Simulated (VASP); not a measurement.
# BN (P6_3mc) in VASP: further runs, part 2 of 2

VASP 6.6.1.

## 4. Single point, LDA (atoms moved along the polar distortion)

Input file INCAR:

```
SYSTEM = BN
  ALGO = Normal
  EDIFF = 1E-6
  ENCUT = 600
  GGA = CA
  GGA_COMPAT = .False.
  ISIF = 2
  ISMEAR = 0
  LASPH = .True.
  LCHARG = .False.
  LREAL = .False.
  LWAVE = .False.
  NBANDS = 16
  NELM = 120
  PREC = Accurate
  SIGMA = 0.01
```

Input file KPOINTS:

```
k-points
0
Gamma
  12 12 6
  0 0 0
```

Input file POSCAR:

```
BN
1.0
    2.5226838119      0.0000000000      0.0000000000
   -1.2613419059      2.1847082668      0.0000000000
    0.0000000000      0.0000000000      4.1743408214
B N
2 2
Direct
    0.3333333333      0.6666666667     -0.0096224085
    0.6666666667      0.3333333333      0.4903775915
    0.3333333333      0.6666666667      0.3836224085
    0.6666666667      0.3333333333      0.8836224085
```

Potentials or basis: VASP PAW LDA potentials, release 64 (B, N).

Started as:

```bash
$ cat potpaw_LDA.64/B/POTCAR potpaw_LDA.64/N/POTCAR > POTCAR
$ mpirun -np 1 vasp_std > vasp.out
```

OUTCAR:

```text
SYSTEM = BN
   EDIFF = 1E-6
   ENCUT = 600
   GGA = CA
   ISIF = 2
   ISMEAR = 0
   LASPH = .True.
   LREAL = .False.
   NELM = 120
   PREC = Accurate

 ion  position               nearest neighbor table
   1  0.333  0.667  0.990-   4 1.52   4 1.52   4 1.52   3 1.64
   2  0.667  0.333  0.490-   3 1.52   3 1.52   3 1.52   4 1.64
   3  0.333  0.667  0.384-   2 1.52   2 1.52   2 1.52   1 1.64
   4  0.667  0.333  0.884-   1 1.52   1 1.52   1 1.52   2 1.64

  LATTYP: Found a hexagonal cell.
[... 655 lines left out ...]

  FORCE on cell =-STRESS in cart. coord.  units (eV):
  Direction    XX          YY          ZZ          XY          YZ          ZX
  --------------------------------------------------------------------------------------
  -------------------------------------------------------------------------------------
  Total        0.5114012      0.5114012      0.4889342      0.0000000     -0.0000000      0.0000000
  in kB       35.6146069     35.6146068     34.0499776      0.0000000     -0.0000000      0.0000000
  external PRESSURE =      35.0930638 kB  Pullay stress =       0.0000000 kB

 VOLUME and BASIS-vectors are now :
 -----------------------------------------------------------------------------
  energy-cutoff  :      600.00
  volume of cell :       23.01
      direct lattice vectors                 reciprocal lattice vectors
     2.522683812  0.000000000  0.000000000     0.396403226  0.228863509  0.000000000
    -1.261341906  2.184708267  0.000000000     0.000000000  0.457727018  0.000000000
     0.000000000  0.000000000  4.174340821     0.000000000  0.000000000  0.239558781

 POSITION                                       TOTAL-FORCE (eV/Angst)
 -----------------------------------------------------------------------------------
     -0.00000      1.45647      4.13417         0.000000      0.000000      1.603764
      1.26134      0.72824      2.04700        -0.000000     -0.000000      1.603764
     -0.00000      1.45647      1.60137        -0.000000      0.000000     -1.603764
      1.26134      0.72824      3.68854         0.000000      0.000000     -1.603764
 -----------------------------------------------------------------------------------
    total drift:                               -0.000000     -0.000000     -0.000846

  FREE ENERGIE OF THE ION-ELECTRON SYSTEM (eV)
  ---------------------------------------------------
  free  energy   TOTEN  =       -38.6249024694 eV

  energy  without entropy=      -38.6249024694  energy(sigma->0) =      -38.62490247
```

stdout:

```text
POSCAR found type information on POSCAR B N
 POSCAR found :  2 types and       4 ions
 scaLAPACK will be used
 LDA part: xc-table for (Slater(with rela. corr.)+CA(PZ))
 , standard interpolation
 POSCAR, INCAR and KPOINTS ok, starting setup
 FFT: planning ... GRIDC
 FFT: planning ... GRID_SOFT
 FFT: planning ... GRID
 WAVECAR not read
 entering main loop
```

Wall time 45 s (1 thread of Intel Xeon 8259CL, shared host); peak memory 0.14 GiB.

Results:

| Item | Value |
| --- | --- |
| Free energy | -38.6249 eV |
| Pressure | 3.5 GPa |
| Largest force | 1.604 eV/Å |
| Band gap on the k mesh | 5.27 eV (least direct gap 7.52 eV) |

Forces on the atoms (eV/Å):
```
B    0.000  0.000  1.604
B    0.000  0.000  1.604
N    0.000  0.000 -1.604
N    0.000  0.000 -1.604
```

Caveat: the cell differs from its parent crystal (atoms moved along the polar distortion); the cell stands under pressure; forces of over 1 eV/Å act on the atoms, so gaps and moduli don't describe the material at rest.

## 5. Single point, LDA (atoms moved along the polar distortion)

Input file INCAR:

```
SYSTEM = BN
  PREC = Accurate
  ENCUT = 600
  EDIFF = 1E-6
  ISMEAR = 0
  SIGMA = 0.01
  LREAL = .False.
  LASPH = .True.
  NELM = 120
  ALGO = Normal
  ISIF = 2
  LWAVE = .False.
  LCHARG = .False.
  NBANDS = 16
  GGA_COMPAT = .False.
```

Input file KPOINTS:

```
Automatic mesh
0
Gamma
  12 12 6
  0 0 0
```

Input file POSCAR:

```
BN
1.0
    2.5226838119      0.0000000000      0.0000000000
   -1.2613419059      2.1847082668      0.0000000000
    0.0000000000      0.0000000000      4.1743408214
B N
2 2
Direct
    0.3333333333      0.6666666667     -0.0190419834
    0.6666666667      0.3333333333      0.4809580166
    0.3333333333      0.6666666667      0.3930419834
    0.6666666667      0.3333333333      0.8930419834
```

Potentials or basis: VASP PAW LDA potentials, release 64 (B, N).

Started as:

```bash
$ cat potpaw_LDA.64/B/POTCAR potpaw_LDA.64/N/POTCAR > POTCAR
$ mpirun -np 1 vasp_std > vasp.out
```

OUTCAR:

```text
SYSTEM = BN
   PREC = Accurate
   ENCUT = 600
   EDIFF = 1E-6
   ISMEAR = 0
   LREAL = .False.
   LASPH = .True.
   NELM = 120
   ISIF = 2

 ion  position               nearest neighbor table
   1  0.333  0.667  0.981-   4 1.50   4 1.50   4 1.50   3 1.72
   2  0.667  0.333  0.481-   3 1.50   3 1.50   3 1.50   4 1.72
   3  0.333  0.667  0.393-   2 1.50   2 1.50   2 1.50   1 1.72
   4  0.667  0.333  0.893-   1 1.50   1 1.50   1 1.50   2 1.72

  LATTYP: Found a hexagonal cell.
 ALAT       =     2.5226838119
 C/A-ratio  =     1.6547221660

[... 655 lines left out ...]
  --------------------------------------------------------------------------------------
  -------------------------------------------------------------------------------------
  Total        0.9119297      0.9119297      1.8502235      0.0000000      0.0000000      0.0000000
  in kB       63.5078985     63.5078985    128.8518302      0.0000000      0.0000000      0.0000000
  external PRESSURE =      85.2892091 kB  Pullay stress =       0.0000000 kB

 VOLUME and BASIS-vectors are now :
 -----------------------------------------------------------------------------
  energy-cutoff  :      600.00
  volume of cell :       23.01
      direct lattice vectors                 reciprocal lattice vectors
     2.522683812  0.000000000  0.000000000     0.396403226  0.228863509  0.000000000
    -1.261341906  2.184708267  0.000000000     0.000000000  0.457727018  0.000000000
     0.000000000  0.000000000  4.174340821     0.000000000  0.000000000  0.239558781

 POSITION                                       TOTAL-FORCE (eV/Angst)
 -----------------------------------------------------------------------------------
     -0.00000      1.45647      4.09485        -0.000000      0.000000      2.515753
      1.26134      0.72824      2.00768         0.000000     -0.000000      2.515753
     -0.00000      1.45647      1.64069        -0.000000     -0.000000     -2.515753
      1.26134      0.72824      3.72786        -0.000000      0.000000     -2.515753
 -----------------------------------------------------------------------------------
    total drift:                               -0.000000     -0.000000     -0.001140

  FREE ENERGIE OF THE ION-ELECTRON SYSTEM (eV)
  ---------------------------------------------------
  free  energy   TOTEN  =       -38.2921805104 eV

  energy  without entropy=      -38.2921805104  energy(sigma->0) =      -38.29218051
```

It took 48 s on 1 thread of Intel Xeon 8259CL, shared host; peak memory 0.14 GiB.

Results:

```
Free energy            : -38.2922 eV
Pressure               : 8.5 GPa
Largest force          : 2.516 eV/Å
Band gap on the k mesh : 5.00 eV (least direct gap 6.77 eV)
```

Forces in eV/Å, atoms in the order of the input:
```
B    0.000  0.000  2.516
B    0.000  0.000  2.516
N    0.000  0.000 -2.516
N    0.000  0.000 -2.516
```

Stress tensor (GPa, compression positive):
```
 6.35  0.00  0.00
 0.00  6.35  0.00
 0.00  0.00 12.89
```

Levels at points of the mesh, in eV from the valence-band top:
| k point | band 4 | band 5 | band 6 | band 7 | band 8 | band 9 | band 10 | band 11 | band 12 | band 13 |
| --- | --- | --- | --- | --- | --- | --- | --- | --- | --- | --- |
| (0.00, 0.00, 0.00) | -3.58 | -3.58 | -1.77 | -1.77 | 0.00 | 6.77 | 7.69 | 7.69 | 8.95 | 10.52 |
| (0.50, 0.00, 0.00) | -9.43 | -7.49 | -6.58 | -4.49 | -4.14 | 5.65 | 6.92 | 10.55 | 11.75 | 11.90 |
| (0.00, 0.00, 0.50) | -6.26 | -2.75 | -2.75 | -2.75 | -2.75 | 8.54 | 8.54 | 8.95 | 8.95 | 8.95 |
| (0.50, 0.00, 0.50) | -11.37 | -5.50 | -5.50 | -3.73 | -3.73 | 5.09 | 5.09 | 8.40 | 8.40 | 15.17 |

Caveat: the cell differs from its parent crystal (atoms moved along the polar distortion); the stress differs along the axes, from 6 to 13 GPa; forces of over 1 eV/Å act on the atoms, so gaps and moduli don't describe the material at rest.

## 6. Summary

| cell | k mesh | smearing | gap on the mesh (eV) | pressure (GPa) | largest force (eV/Å) |
| --- | --- | --- | --- | --- | --- |
| a = 2.550, b = 2.550, c = 4.210 Å, angles 90.0, 90.0, 120.0°, 4 atoms, atomic positions A | 9 × 9 × 4 | gaussian 0.1 eV | 4.93 | -10.6 | 0.06 |
| a = 2.523, b = 2.523, c = 4.175 Å, angles 90.0, 90.0, 120.0°, 4 atoms, atomic positions B | 9 × 9 × 6 | gaussian 0.1 eV | 4.90 | 0.7 | 0.01 |
| a = 2.523, b = 2.523, c = 4.174 Å, angles 90.0, 90.0, 120.0°, 4 atoms, atomic positions C | 12 × 12 × 6 | gaussian 0.01 eV | 5.27 | 3.5 | 1.60 |
| a = 2.523, b = 2.523, c = 4.174 Å, angles 90.0, 90.0, 120.0°, 4 atoms, atomic positions D | 12 × 12 × 6 | gaussian 0.01 eV | 5.00 | 8.5 | 2.52 |

Alike in all rows: task single point; level LDA; potentials or basis VASP PAW LDA potentials, release 64 (B, N); no spin polarisation; cutoff (eV) 600.

Caveats: forces of over 1 eV/Å act on the atoms, so gaps and moduli don't describe the material at rest (at least some runs); the cell stands under tension (at least some runs); the cell stands under pressure (at least some runs); the stress differs along the axes, from 6 to 13 GPa (at least some runs).

Absolute energies hang on the potentials; compare differences alone.
